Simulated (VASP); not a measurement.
Here is a VASP 6.6.1 calculation.

Contents of INCAR:

```
PREC     = Accurate       # precision mode
ENCUT    = 500            # plane-wave cutoff, eV
EDIFF    = 1E-6           # SCF threshold, eV
ISMEAR   = 0              # smearing method
SIGMA    = 0.02           # smearing width, eV
LREAL    = False          # projectors in reciprocal space
LASPH    = True           # aspherical terms in the spheres
NELM     = 120            # most SCF steps
ALGO     = Normal         # electronic algorithm
ISIF     = 2              # what is computed and relaxed
LWAVE    = False          # write WAVECAR
LCHARG   = False          # write CHGCAR
NBANDS   = 11             # bands
GGA_COMPAT= False
```

File KPOINTS:

```
regular mesh
0
Gamma
  8 8 8
```

Contents of POSCAR:

```
BAs
1.0
    0.0000000000      2.3896479835      2.3533833873
    2.3896479835      0.0000000000      2.3533833873
    2.3896479835      2.3896479835      0.0000000000
B As
1 1
Direct
    0.0000000000      0.0000000000      0.0000000000
    0.2500000000      0.2500000000      0.2500000000
```

Potentials or basis: VASP PAW LDA potentials, release 64 (B, As).

The run is started by

```sh
$ cat potpaw_LDA.64/B/POTCAR potpaw_LDA.64/As/POTCAR > POTCAR
$ mpirun -np 1 vasp_std > vasp.out
```

Problem. Estimate the band gap on the k mesh.

Solution. 0.89 eV (least direct gap 3.11 eV).

Problem. Predict the pressure.

Solution. -1.2 GPa.

Stress tensor (GPa, compression positive):
```
-2.21  0.00  0.00
 0.00 -2.21  0.00
 0.00  0.00  0.92
```

Caveat: the cell differs from its parent crystal (strained cell). A k mesh can miss the band edges.

Timing: the LDA single point behind this (2 atoms in its input) took 21 s of wall time on one MPI rank of Intel Xeon 8259CL. The host was shared with other jobs.
